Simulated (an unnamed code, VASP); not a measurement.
**Ba: VASP beside the unnamed code**

Contents of POSCAR:

```
Ba
1.0
    1.8963500000     -3.5405000000      0.0000000000
    1.8963500000      3.5405000000      0.0000000000
    0.0000000000      0.0000000000      5.7855000000
Ba
1
Direct
    0.0000000000      0.0000000000      0.0000000000
```

The input INCAR.step1:

```
SYSTEM = Ba
PREC = Accurate ; ENCUT = 520
ISMEAR = 0 ; SIGMA = 0.15
LREAL = .False. ; LASPH = .True.
NELM = 80 ; NBANDS = 11
GGA = PE ; ALGO = Normal
EDIFF = 1E-4 ; LWAVE = .True.
LCHARG = .False.
```

INCAR.step2

```
SYSTEM = Ba
PREC = Accurate ; ENCUT = 520
EDIFF = 1E-6 ; ISMEAR = 0
SIGMA = 0.15 ; LREAL = .False.
LASPH = .True. ; NELM = 80
ALGO = Normal ; ISIF = 2
LWAVE = .False. ; LCHARG = .True.
METAGGA = R2SCAN ; LMIXTAU = .True.
LELF = .True. ; LVHAR = .True.
NBANDS = 11 ; ISTART = 1
```

KPOINTS

```
Automatic mesh
0
Gamma
  14 14 8
  0 0 0
```

Input for the unnamed code:

```yaml
crystal:
  lattice:
    - [1.89635, -3.5405, 0.0]
    - [1.89635, 3.5405, 0.0]
    - [0.0, 0.0, 5.7855]
  atoms:
    - { symbol: Ba, position: [0.0, 0.0, 0.0] }
basis:
  ecutwfc: 500
kpoints:
  mp_grid: { grid: [14, 14, 8] }
hamiltonian:
  xc: r2scan
scf:
  occupations: { method: gaussian, width: 0.15 }
output:
  forces: true
  stress: true
  eigenvalues: true
```

Change from the starting cell: strain -0.030 along x and y, +0.015 along z, atoms carried along.

Alike in both runs: task single point; functional r2SCAN; k mesh 14 × 14 × 8; occupations gaussian, width 0.15 eV; no spin polarisation.

|  | VASP | unnamed code |
| --- | --- | --- |
| version | VASP 6.6.1 | unnamed code |
| potentials or method | VASP PAW PBE potentials, release 64 (Ba_sv) | scalar-relativistic, plane waves, PAW |
| plane-wave cutoff (eV) | 520 | 500 |
| valence electrons in the cell | 10 | 10 |

VASP gave:

* gap on the k mesh at the Fermi level (eV): none
* pressure (GPa): 1.1
* traceless stress, the component that is largest in VASP (GPa): -3.70

Q: What did the unnamed code give for the same quantities?

A: gap on the k mesh at the Fermi level (eV): none; pressure (GPa): 1.0; traceless stress, the component that is largest in VASP (GPa): -3.60.

VASP's potentials were made for PBE, not for r2SCAN. A gap of «none» marks a metal or a gap that the smearing closes. The functional is the same, so the differences come from potentials, cutoffs and numerics.

Neither program's run includes spin-orbit coupling.

Time and hardware:

|  | VASP | unnamed code |
| --- | --- | --- |
| wall time | not given | 42 s |
| run on | 1 core | 1 thread |
| processor | Intel Xeon 8259CL | Arm Neoverse V1 |
| launch command | `mpirun -np 1 vasp_std > vasp.out` | `dft run input.yaml --threads 1 --pin off --max-ram 2560MiB --backend cpu --events-out ev --progress --plain --runs-dir out` |

Each run was timed once on a host shared with other jobs, which can slow it. A run may also have computed things that aren't shown. The unnamed code was a development build. These times show the scale of the cost.
